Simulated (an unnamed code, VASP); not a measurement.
# Two plane-wave programs on V2O5

File POSCAR:

```
V2O5
1.0
    3.5450000000      0.0000000000      0.0000000000
    0.0000000000     11.4980000000      0.0000000000
    0.0000000000      0.0000000000      4.3450000000
V O
4 10
Direct
    0.0000000000      0.1484624874      0.8844720250
    0.0000000000      0.8515375126      0.8844720250
    0.5000000000      0.6484624874      0.1155279750
    0.5000000000      0.3515375126      0.1155279750
    0.0000000000      0.3191332682      0.0053349900
    0.0000000000      0.6808667318      0.0053349900
    0.5000000000      0.8191332682      0.9946650100
    0.5000000000      0.1808667318      0.9946650100
    0.0000000000      0.0000000000      0.9958495982
    0.5000000000      0.5000000000      0.0041504018
    0.0000000000      0.1450294804      0.5198353543
    0.0000000000      0.8549705196      0.5198353543
    0.5000000000      0.6450294804      0.4801646457
    0.5000000000      0.3549705196      0.4801646457
```

Contents of INCAR.step1:

```
PREC = Accurate
ENCUT = 520
ISMEAR = -1
SIGMA = 0.02
LREAL = F
LASPH = T
NELM = 100
NBANDS = 69
GGA = PE
ALGO = Normal
EDIFF = 1E-4
LWAVE = T
LCHARG = F
```

Contents of INCAR.step2:

```
PREC = Accurate
ENCUT = 520
EDIFF = 1E-8
ISMEAR = -1
SIGMA = 0.02
LREAL = F
LASPH = T
NELM = 100
ALGO = Normal
ISIF = 2
LWAVE = F
LCHARG = F
METAGGA = R2SCAN
LMIXTAU = T
LEFG = T
NBANDS = 69
ISTART = 1
```

File KPOINTS:

```
Automatic mesh
0
Gamma
  6 2 5
```

Input for the unnamed code:

```yaml
crystal:
  lattice:
    - [3.545, 0.0, 0.0]
    - [0.0, 11.498, 0.0]
    - [0.0, 0.0, 4.345]
  atoms:
    - { symbol: V, position: [0.0, 0.1484624874, 0.884472025] }
    - { symbol: V, position: [0.0, 0.8515375126, 0.884472025] }
    - { symbol: V, position: [0.5, 0.6484624874, 0.115527975] }
    - { symbol: V, position: [0.5, 0.3515375126, 0.115527975] }
    - { symbol: O, position: [0.0, 0.3191332682, 0.00533499] }
    - { symbol: O, position: [0.0, 0.6808667318, 0.00533499] }
    - { symbol: O, position: [0.5, 0.8191332682, 0.99466501] }
    - { symbol: O, position: [0.5, 0.1808667318, 0.99466501] }
    - { symbol: O, position: [0.0, 0.0, 0.9958495982] }
    - { symbol: O, position: [0.5, 0.5, 0.0041504018] }
    - { symbol: O, position: [0.0, 0.1450294804, 0.5198353543] }
    - { symbol: O, position: [0.0, 0.8549705196, 0.5198353543] }
    - { symbol: O, position: [0.5, 0.6450294804, 0.4801646457] }
    - { symbol: O, position: [0.5, 0.3549705196, 0.4801646457] }
kpoints:
  mp_grid: { grid: [6, 2, 5] }
scf:
  occupations: { method: fermi_dirac, width: 0.02 }
hamiltonian:
  xc: r2scan
  pseudopotentials: { kind: paw, frozen_core: stored }
output:
  forces: true
  stress: true
  populations: true
  efg: { quadrupole_moments_barn: { V: -0.052, O: -0.02558 } }
```

Alike in both runs: task electric field gradients; functional r2SCAN; k mesh 6 × 2 × 5; occupations fermi-dirac, width 0.02 eV; no spin polarisation.

|  | VASP | unnamed code |
| --- | --- | --- |
| version | VASP 6.6.1 | unnamed code |
| potentials or method | VASP PAW PBE potentials, release 64 (V_sv, O) | plane-wave PAW, scalar-relativistic |
| plane-wave cutoff (eV) | 520 | 500 |
| valence electrons in the cell | 112 | 112 |

```csv
,VASP,unnamed code,unnamed code less VASP
gap on the k mesh at the Fermi level (eV),2.19,2.18,-0.005
pressure (GPa),0.3,-1.5,-1.83
"traceless stress, the component that is largest in VASP (GPa)",0.52,-1.76,-2.285
rms of the force components (eV/Å),0.124,0.228,+0.1040
size of Vzz on the site where it differs most (V/Å²),11.2,7.8,-3.42
```

VASP's potentials were made for PBE, not for r2SCAN. Atom by atom the forces differ by 0.330 eV/Å (rms over components). With one functional, cell and mesh, what is left measures potentials, basis and numerics.

Time and hardware:

- unnamed code: 23 s of wall time on 1 thread of an Intel Xeon 6975P-C (Granite Rapids), started by `dft run input.yaml --threads 1 --pin off --max-ram 3072MiB --backend cpu --events-out ev --progress --plain --runs-dir out`.

Each run was timed once on a host shared with other jobs, which can slow it. A run may also have computed things that aren't shown. The unnamed code was a development build.
